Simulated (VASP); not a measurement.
# Sc (P6_3/mmc) in VASP: a series of runs

Runs on Sc. Level: PBEsol. Tasks: single point, relaxation of cell and atoms.

Everything below comes from runs of VASP 6.6.1. Logs are shortened: lines on timing, memory, paths and dates and some standing lists are left out, and cuts for length are marked.

## 1. The cell of the first run

The structure is hexagonal, space group P6_3/mmc (No. 194). The conventional cell has a = 3.282 Å, b = 3.282 Å, c = 5.050 Å, α = 90.00°, β = 90.00°, γ = 120.00°. Within 4.2 Å of Sc (site symmetry -6m2) lie 12 Sc at 3.16 to 3.28 Å.

## 2. Single point, PBEsol

The input, INCAR:

```
  PREC = Accurate
  ENCUT = 500
  EDIFF = 1E-6
  ISMEAR = 0
  SIGMA = 0.1
  LREAL = F
  LASPH = T
  NELM = 120
  ALGO = Normal
  ISIF = 2
  LWAVE = F
  LCHARG = F
  GGA = PS
  NBANDS = 18
  GGA_COMPAT = F
```

The input, KPOINTS:

```
Automatic mesh
0
Gamma
  6 6 4
```

The input, POSCAR:

```
Sc
1.0
    3.2820297718      0.0000000000      0.0000000000
   -1.6410148859      2.8423211583      0.0000000000
    0.0000000000      0.0000000000      5.0499541636
Sc
2
Direct
    0.3333333333      0.6666666667      0.2500000000
    0.6666666667      0.3333333333      0.7500000000
```

Potentials or basis: VASP PAW PBE potentials, release 64 (Sc_sv).

Command:

```bash
cat potpaw_PBE.64/Sc_sv/POTCAR > POTCAR
mpirun -np 1 vasp_std > vasp.out
```

OUTCAR:

```text
PREC = Accurate
   ENCUT = 500
   EDIFF = 1E-6
   ISMEAR = 0
   LREAL = F
   LASPH = T
   NELM = 120
   ISIF = 2
   GGA = PS

 ion  position               nearest neighbor table
   1  0.333  0.667  0.250-   2 3.16   2 3.16   2 3.16   2 3.16   2 3.16   2 3.16
   2  0.667  0.333  0.750-   1 3.16   1 3.16   1 3.16   1 3.16   1 3.16   1 3.16

  LATTYP: Found a hexagonal cell.
 ALAT       =     3.2820297718
 C/A-ratio  =     1.5386679935

  Lattice vectors:

 A1 = (   3.2820297718,   0.0000000000,   0.0000000000)
 A2 = (  -1.6410148859,   2.8423211583,   0.0000000000)
 A3 = (   0.0000000000,   0.0000000000,   5.0499541636)

Analysis of symmetry for initial positions (statically):
=====================================================================
 Subroutine PRICEL returns:
 Original cell was already a primitive cell.

 Routine SETGRP: Setting up the symmetry group for a
 hexagonal supercell.

 Subroutine GETGRP returns: Found 24 space group operations
 (whereof 12 operations were pure point group operations)
 out of a pool of 24 trial point group operations.

The static configuration has the point symmetry D_3d.
 The point group associated with its full space group is D_6h.

Analysis of symmetry for dynamics (positions and initial velocities):
=====================================================================
 Subroutine PRICEL returns:
 Original cell was already a primitive cell.

 Routine SETGRP: Setting up the symmetry group for a
 hexagonal supercell.

 Subroutine GETGRP returns: Found 24 space group operations
 (whereof 12 operations were pure point group operations)
 out of a pool of 24 trial point group operations.

The dynamic configuration has the point symmetry D_3d.
 The point group associated with its full space group is D_6h.

 Subroutine INISYM returns: Found 24 space group operations
 (whereof 12 operations are pure point group operations),
 and found     1 'primitive' translations

----------------------------------------------------------------------------------------

                                     Primitive cell

  volume of cell :      47.1089

  direct lattice vectors                    reciprocal lattice vectors
     3.282029772  0.000000000  0.000000000     0.304689497  0.175912563  0.000000000
    -1.641014886  2.842321158  0.000000000     0.000000000  0.351825126  0.000000000
     0.000000000  0.000000000  5.049954164     0.000000000  0.000000000  0.198021599

  length of vectors
     3.282029772  3.282029772  5.049954164     0.351825126  0.351825126  0.198021599

  position of ions in fractional coordinates (direct lattice)
     0.333333333  0.666666667  0.250000000
     0.666666667  0.333333333  0.750000000

  ion indices of the primitive-cell ions
   primitive index   ion index
                 1           1
                 2           2

----------------------------------------------------------------------------------------

 KPOINTS: Automatic mesh

Automatic generation of k-mesh.
 Grid dimensions read from file:
 generate k-points for:    6    6    4

 Generating k-lattice:

  Cartesian coordinates                     Fractional coordinates (reciprocal lattice)
     0.050781583  0.029318761  0.000000000     0.166666667 -0.000000000  0.000000000
     0.000000000  0.058637521  0.000000000     0.000000000  0.166666667  0.000000000
     0.000000000  0.000000000  0.049505400     0.000000000  0.000000000  0.250000000

  Length of vectors
     0.058637521  0.058637521  0.049505400

  Shift w.r.t. Gamma in fractional coordinates (k-lattice)
     0.000000000  0.000000000  0.000000000

 Subroutine IBZKPT returns following result:
 ===========================================

 Found     21 irreducible k-points:

 Following reciprocal coordinates:
            Coordinates               Weight
  0.000000  0.000000  0.000000      1.000000
  0.166667  0.000000  0.000000      6.000000
  0.333333  0.000000  0.000000      6.000000
  0.500000  0.000000  0.000000      3.000000
  0.166667  0.166667  0.000000      6.000000
  0.333333  0.166667  0.000000     12.000000
[... 13 lines left out ...]
  0.333333  0.166667  0.500000     12.000000
  0.333333  0.333333  0.500000      2.000000
   k-points           NKPTS =     21   k-points in BZ     NKDIM =     21   number of bands    NBANDS=     18
   number of dos      NEDOS =    301   number of ions     NIONS =      2
   total plane-waves  NPLWV =  23040
   dimension x,y,z NGX =    24 NGY =   24 NGZ =   40
   dimension x,y,z NGXF=    48 NGYF=   48 NGZF=   80
   ions per type =               2
   NGX,Y,Z   is equivalent  to a cutoff of  12.16, 12.16, 13.17 a.u.
   NGXF,Y,Z  is equivalent  to a cutoff of  24.31, 24.31, 26.34 a.u.
 SYSTEM =  unknown system
   PREC   = accura    normal or accurate (medium, high low for compatibility)
   ISTART =      0    job   : 0-new  1-cont  2-samecut
   ICHARG =      2    charge: 1-file 2-atom 10-const
   ISPIN  =      1    spin polarized calculation?
   LNONCOLLINEAR =      F non collinear calculations
   LSORBIT =      F    spin-orbit coupling
   LASPH  =      T    aspherical Exc in radial PAW
   ENCUT  =  500.0 eV  36.75 Ry    6.06 a.u.   5.98  5.98  9.21*2*pi/ulx,y,z
   NELM   =    120;   NELMIN=  2; NELMDL= -5     # of ELM steps
   EDIFF  = 0.1E-05   stopping-criterion for ELM
   LREAL  =      F    real-space projection
   EDIFFG = 0.1E-04   stopping-criterion for IOM
   NSW    =      0    number of steps for IOM
   IBRION =     -1    ionic relax: 0-MD 1-quasi-New 2-CG
   NFREE  =      0    steps in history (QN), initial steepest desc. (CG)
   ISIF   =      2    stress and relaxation
   ISYM   =      2    0-nonsym 1-usesym 2-fastsym
   POTIM  = 0.5000    time-step for ionic-motion
   TEBEG  =    0.0;   TEEND  =   0.0 temperature during run
   PSTRESS=    0.0 pullay stress
   NELECT =      22.0000    total number of electrons
   NUPDOWN=      -1.0000    fix difference up-down
   EMIN   =  10.00;   EMAX   =-10.00  energy-range for DOS
   EFERMI =   0.00;   METHOD = LEGACY
   ISMEAR =     0;   SIGMA  =   0.10  broadening in eV -4-tet -1-fermi 0-gaus
   EFERMI_NEDOS =   21; number of points for ismear=-14 and -15
   IALGO  =     38    algorithm
   IMIX   =      4    mixing-type and parameters
     AMIX     =   0.40;   BMIX     =  1.00
     AMIX_MAG =   1.60;   BMIX_MAG =  1.00
  volume/ion in A,a.u.               =      23.55       158.95
  Fermi-wavevector in a.u.,A,eV,Ry     =   1.270130  2.400197 21.949315  1.613229
  Thomas-Fermi vector in A             =   2.403134
   LORBIT       =      0    0 simple, 1 ext, 2 COOP (PROOUT), +10 PAW based schemes
   GGA     = PS    functional components
   LHFCALC =     F    Hartree Fock is set to
   AEXX    =    0.0000 exact exchange contribution
   IVDW    =     0    specifies the selected vdW correction
   LEPSILON=     F    determine dielectric tensor
   LRPA    =     F    only Hartree local field effects (RPA)
 non-spin polarized calculation
 Gauss-broadening in eV      SIGMA  =   0.10
  energy-cutoff  :      500.00
  volume of cell :       47.11
 maximum number of plane-waves:      1221
 NGX is ok and might be reduce to    24
   NGX = 11   NGY = 11   NGZ = 19

 number of electron      22.0000012 magnetization

 Free energy of the ion-electron system (eV)
  ---------------------------------------------------
  ext. energy  EPLUGINS =         0.00000000
  ---------------------------------------------------
  free energy    TOTEN  =       -13.23875645 eV

  energy without entropy =      -13.22938935  energy(sigma->0) =      -13.23407290

 E-fermi :   3.8543     XC(G=0): -10.1765

 val. band max:        3.7569405332   @ k =   0.3333   0.1667   0.2500
 cond. band min:       3.8710268670   @ k =   0.3333   0.0000   0.0000
 fundamental gap:      0.1140863337
 Fermi energy:         3.8542960263

 k-point     1 :       0.0000    0.0000    0.0000
  band No.  band energies     occupation
      1     -45.2516      2.00000
      2     -45.1595      2.00000
      3     -24.2110      2.00000
      4     -23.8215      2.00000
      5     -23.8215      2.00000
      6     -23.7386      2.00000
[... 10 lines left out ...]
     17       6.2003      0.00000
     18       6.2003      0.00000

 k-point     2 :       0.1667    0.0000    0.0000
  band No.  band energies     occupation
      1     -45.2366      2.00000
      2     -45.1555      2.00000
      3     -24.1695      2.00000
      4     -23.8953      2.00000
      5     -23.8472      2.00000
      6     -23.8151      2.00000
[... 10 lines left out ...]
     17       6.3319      0.00000
     18       6.3529      0.00000

 k-point     3 :       0.3333    0.0000    0.0000
  band No.  band energies     occupation
      1     -45.2034      2.00000
      2     -45.1505      2.00000
      3     -24.0678      2.00000
      4     -24.0458      2.00000
      5     -23.9592      2.00000
      6     -23.8950      2.00000
[... 10 lines left out ...]
     17       7.2200      0.00000
     18       7.2823      0.00000

 k-point     4 :       0.5000    0.0000    0.0000
  band No.  band energies     occupation
      1     -45.1824      2.00000
      2     -45.1523      2.00000
      3     -24.1221      2.00000
      4     -24.0275      2.00000
      5     -23.9918      2.00000
      6     -23.9177      2.00000
[... 10 lines left out ...]
     17       7.9752      0.00000
     18       8.1333      0.00000

 k-point     5 :       0.1667    0.1667    0.0000
  band No.  band energies     occupation
      1     -45.2124      2.00000
      2     -45.1511      2.00000
      3     -24.0970      2.00000
      4     -23.9716      2.00000
      5     -23.9633      2.00000
      6     -23.8590      2.00000
[... 10 lines left out ...]
     17       6.7910      0.00000
     18       7.2329      0.00000

 k-point     6 :       0.3333    0.1667    0.0000
  band No.  band energies     occupation
      1     -45.1826      2.00000
      2     -45.1522      2.00000
      3     -24.0833      2.00000
      4     -24.0076      2.00000
      5     -23.9931      2.00000
      6     -23.9355      2.00000
[... 10 lines left out ...]
     17       7.7540      0.00000
     18       8.0143      0.00000

 k-point     7 :       0.3333    0.3333    0.0000
  band No.  band energies     occupation
      1     -45.1626      2.00000
      2     -45.1626      2.00000
      3     -24.0730      2.00000
      4     -23.9876      2.00000
      5     -23.9876      2.00000
      6     -23.9015      2.00000
[... 10 lines left out ...]
     17       7.6555      0.00000
     18       7.9416      0.00000

 k-point     8 :       0.0000    0.0000    0.2500
  band No.  band energies     occupation
      1     -45.2382      2.00000
      2     -45.1731      2.00000
      3     -24.1366      2.00000
      4     -23.8095      2.00000
      5     -23.8095      2.00000
      6     -23.7636      2.00000
[... 10 lines left out ...]
     17       6.6781      0.00000
     18       6.6781      0.00000
[... 166 lines left out ...]
     17       7.3372      0.00000
     18       7.3409      0.00000

 k-point    17 :       0.3333    0.0000    0.5000
  band No.  band energies     occupation
      1     -45.1770      2.00000
      2     -45.1770      2.00000
      3     -24.1019      2.00000
      4     -24.1019      2.00000
      5     -23.8323      2.00000
      6     -23.8323      2.00000
[... 10 lines left out ...]
     17       7.5261      0.00000
     18       7.7536      0.00000

 k-point    18 :       0.5000    0.0000    0.5000
  band No.  band energies     occupation
      1     -45.1674      2.00000
      2     -45.1674      2.00000
      3     -24.1659      2.00000
      4     -24.1659      2.00000
      5     -23.8495      2.00000
      6     -23.8495      2.00000
[... 10 lines left out ...]
     17       7.8802      0.00000
     18       7.8843      0.00000

 k-point    19 :       0.1667    0.1667    0.5000
  band No.  band energies     occupation
      1     -45.1818      2.00000
      2     -45.1818      2.00000
      3     -24.0602      2.00000
      4     -24.0602      2.00000
      5     -23.8551      2.00000
      6     -23.8551      2.00000
[... 10 lines left out ...]
     17       7.4859      0.00000
     18       7.4926      0.00000

 k-point    20 :       0.3333    0.1667    0.5000
  band No.  band energies     occupation
      1     -45.1674      2.00000
      2     -45.1674      2.00000
      3     -24.1318      2.00000
      4     -24.1318      2.00000
      5     -23.9112      2.00000
      6     -23.9112      2.00000
[... 10 lines left out ...]
     17       7.8129      0.00000
     18       7.8148      0.00000

 k-point    21 :       0.3333    0.3333    0.5000
  band No.  band energies     occupation
      1     -45.1625      2.00000
      2     -45.1625      2.00000
      3     -24.1112      2.00000
      4     -24.1112      2.00000
      5     -23.9842      2.00000
      6     -23.9842      2.00000
[... 10 lines left out ...]
     17       7.6173      0.00000
     18       7.6173      0.00000

------------------------ aborting loop because EDIFF is reached ----------------------------------------

  FORCE on cell =-STRESS in cart. coord.  units (eV):
  Direction    XX          YY          ZZ          XY          YZ          ZX
  --------------------------------------------------------------------------------------
  -------------------------------------------------------------------------------------
  Total        0.0274978      0.0274978      0.0277016      0.0000000      0.0000000     -0.0000000
  in kB        0.9352032      0.9352032      0.9421321      0.0000000      0.0000000     -0.0000000
  external PRESSURE =       0.9375128 kB  Pullay stress =       0.0000000 kB

 VOLUME and BASIS-vectors are now :
 -----------------------------------------------------------------------------
  energy-cutoff  :      500.00
  volume of cell :       47.11
      direct lattice vectors                 reciprocal lattice vectors
     3.282029772  0.000000000  0.000000000     0.304689497  0.175912563  0.000000000
    -1.641014886  2.842321158  0.000000000     0.000000000  0.351825126  0.000000000
     0.000000000  0.000000000  5.049954164     0.000000000  0.000000000  0.198021599

 POSITION                                       TOTAL-FORCE (eV/Angst)
 -----------------------------------------------------------------------------------
     -0.00000      1.89488      1.26249        -0.000000      0.000000      0.000000
      1.64101      0.94744      3.78747         0.000000     -0.000000      0.000000
 -----------------------------------------------------------------------------------
    total drift:                               -0.000000      0.000000     -0.000000

  FREE ENERGIE OF THE ION-ELECTRON SYSTEM (eV)
  ---------------------------------------------------
  free  energy   TOTEN  =       -13.2387564522 eV

  energy  without entropy=      -13.2293893508  energy(sigma->0) =      -13.23407290
```

Run time: 24 s. Hardware: 1 thread of Intel Xeon Platinum 8375C at 2.90GHz (Ice Lake), shared host; peak memory 0.15 GiB.

Results:

| Property | Result |
| --- | --- |
| Free energy | -13.2388 eV |
| Pressure | 0.1 GPa |
| Band gap on the k mesh | zero (bands 11 and 12 overlap by 1.62 eV) |

Caveat: the k points lie up to 0.37 Å⁻¹ apart, too coarse for converged energies and pressures of a metal; the PAW data sets were made with another functional, which shifts forces and pressure a little.

## 3. Relaxation of cell and atoms, PBEsol

This run uses another cell than the first one, of 18.98 Å³/atom.

The input, INCAR:

```
SYSTEM = Sc
PREC     = Accurate       ! precision mode
ENCUT    = 500            ! plane-wave cutoff, eV
EDIFF    = 1E-7           ! SCF threshold, eV
ISMEAR   = 0              ! smearing method
SIGMA    = 0.1            ! smearing width, eV
LREAL    = .FALSE.        ! projectors in reciprocal space
LASPH    = .TRUE.         ! aspherical terms in the spheres
NELM     = 120            ! most SCF steps
ALGO     = Normal         ! electronic algorithm
ISIF     = 3              ! what is computed and relaxed
LWAVE    = .FALSE.        ! write WAVECAR
LCHARG   = .FALSE.        ! write CHGCAR
GGA      = PS             ! functional
IBRION   = 2              ! ionic algorithm
NSW      = 80             ! ionic steps
EDIFFG   = -0.05          ! ionic threshold
GGA_COMPAT= .FALSE.      
NELMIN   = 4
```

The input, KPOINTS:

```
Automatic mesh
0
G
  6 6 4
  0 0 0
```

The input, POSCAR:

```
Sc
1.0
    3.0251956938      0.0000000000      0.0000000000
   -1.5125978469      2.6198963222      0.0000000000
    0.0000000000      0.0000000000      4.7884691682
Sc
2
Direct
    0.3333333333      0.6666666667      0.2500000000
    0.6666666667      0.3333333333      0.7500000000
```

Potentials or basis: VASP PAW PBE potentials, release 64 (Sc_sv).

Command:

```bash
cat potpaw_PBE.64/Sc_sv/POTCAR > POTCAR
mpirun -np 1 vasp_std > vasp.out
```

It took 83 s on 1 thread of Intel Xeon Platinum 8375C at 2.90GHz (Ice Lake), shared host; peak memory 0.15 GiB.

Results (log left out):

| Item | Value |
| --- | --- |
| Free energy | -13.2332 eV |
| Relaxed volume | 23.70 Å³/atom |
| Relaxed cell | a = 3.288 Å, b = 3.288 Å, c = 5.061 Å, α = 90.00°, β = 90.00°, γ = 120.00° |
| Space group after relaxing (to 0.1 Å) | P6_3/mmc (No. 194) |
| Energy gained by relaxing | 232.1 meV/atom |
| Ionic steps | 6 |
| Pressure after relaxing | -0.2 GPa |
| Band gap on the k mesh | zero (bands 11 and 12 overlap by 1.61 eV) |

Step by step:
| step | energy change (eV) | largest force (eV/Å) | pressure (GPa) | volume (Å³) |
| --- | --- | --- | --- | --- |
| 1 | 0.0000 | 0.0000 | 18.13 | 37.95 |
| 2 | -0.4131 | 0.0000 | -4.02 | 51.01 |
| 3 | -0.4623 | 0.0000 | -0.02 | 47.24 |
| 4 | -0.4622 | 0.0000 | -0.27 | 47.44 |
| 5 | -0.4640 | 0.0000 | -0.26 | 47.41 |
| 6 | -0.4642 | 0.0000 | -0.25 | 47.40 |

Final structure:
```
Sc
1.0
     3.28845    0.00000    0.00000
    -1.64422    2.84788    0.00000
     0.00000    0.00000    5.06084
Sc
2
Direct
  0.33333 0.66667 0.25000
  0.66667 0.33333 0.75000
```

Levels at points of the mesh, in eV from the Fermi level:
```
           k point  band 8  band 9  band 10  band 11  band 12  band 13  band 14  band 15
(0.00, 0.00, 0.00)  -27.56   -5.22    -1.70     0.80     1.60     1.60     1.97     2.09
(0.50, 0.00, 0.00)  -27.65   -1.67    -1.13    -0.72    -0.36     1.31     1.38     1.97
(0.00, 0.00, 0.50)  -27.65   -3.60    -3.60     1.04     1.04     1.49     1.49     1.49
(0.50, 0.00, 0.50)  -27.68   -1.55    -1.55     0.07     0.07     1.34     1.34     2.42
```

Caveat: the k points lie up to 0.37 Å⁻¹ apart in the final cell, too coarse for converged energies and pressures of a metal; the volume moved by over 15 % at a fixed basis, so the end points are rough; the PAW data sets were made with another functional, which shifts forces and pressure a little.
